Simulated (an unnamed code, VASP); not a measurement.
Two plane-wave programs on Mo

File POSCAR:

```
Mo
1.0
   -1.5838089719      1.5838089719      1.5838089719
    1.5838089719     -1.5838089719      1.5838089719
    1.5838089719      1.5838089719     -1.5838089719
Mo
1
Direct
    0.0000000000      0.0000000000      0.0000000000
```

Contents of INCAR.step1:

```
ALGO = Normal ; EDIFF = 1E-5
ENCUT = 520 ; GGA = PE
ISIF = 2 ; ISMEAR = -1
LASPH = True ; LCHARG = False
LREAL = False ; LWAVE = True
NBANDS = 13 ; NELM = 100
PREC = Accurate ; SIGMA = 0.05
```

INCAR.step2

```
AEXX = 0.25 ; ALGO = Normal
EDIFF = 1E-6 ; ENCUT = 520
GGA = PS ; ISIF = 2
ISMEAR = -1 ; ISTART = 1
LASPH = True ; LCHARG = False
LHFCALC = True ; LREAL = False
LWAVE = False ; NBANDS = 13
NELM = 100 ; PREC = Accurate
PRECFOCK = Normal ; SIGMA = 0.05
```

Contents of KPOINTS:

```
k-points
0
Gamma
  6 6 6
```

The input input.yaml:

```yaml
crystal:
  lattice:
    - [-1.5838089719, 1.5838089719, 1.5838089719]
    - [1.5838089719, -1.5838089719, 1.5838089719]
    - [1.5838089719, 1.5838089719, -1.5838089719]
  atoms:
    - { symbol: Mo, position: [0.0, 0.0, 0.0] }
hamiltonian:
  xc: { exchange: pbesol, correlation: pbesol, exx: { coeff: 0.25 } }
  pseudopotentials: { kind: paw }
kpoints:
  mp_grid: { grid: [6, 6, 6] }
scf:
  occupations: { method: fermi_dirac, width: 0.05 }
output:
  forces: true
  stress: true
  eigenvalues: true
  write_density: true
  write_potential: true
  elf: true
  volumetric_format: npy
```

Alike in both runs: task single point; functional PBEsol-based global hybrid with a share of 0.25 of exact exchange; k mesh 6 × 6 × 6; occupations fermi-dirac, width 0.05 eV; no spin polarisation.

|  | VASP | unnamed code |
| --- | --- | --- |
| version | VASP 6.6.1 | unnamed code |
| potentials or method | VASP PAW PBE potentials, release 64 (Mo_sv) | unnamed-code PAW |
| plane-wave cutoff (eV) | 520 | 420 |
| valence electrons in the cell | 14 | 14 |

|  | VASP | unnamed code | unnamed code less VASP |
| --- | --- | --- | --- |
| gap on the k mesh at the Fermi level (eV) | none | none | - |
| pressure (GPa) | -14.3 | -14.9 | -0.60 |

VASP's potentials were made for PBE, not for PBEsol-based global hybrid. A gap of «none» marks a metal or a gap that the smearing closes. With one functional, cell and mesh, what is left measures potentials, basis and numerics.

The k mesh is coarse, so the values compare programs but aren't converged.

How long it took:

|  | VASP | unnamed code |
| --- | --- | --- |
| wall time | not given | 8.3 s |
| run on | 1 core | 2 threads |
| processor | Intel Xeon Platinum 8259CL (Skylake/Cascade Lake) | Intel Xeon at 2.7 GHz |
| launch command | `mpirun -np 1 vasp_std > vasp.out` | `dft run input.yaml --threads 2 --pin off --max-ram 5632MiB --backend cpu --events-out ev --progress --plain --runs-dir out` |

Each time is that of a single run on a shared host, so it is rough. A run may also have computed things that aren't shown. The unnamed code was a development build.
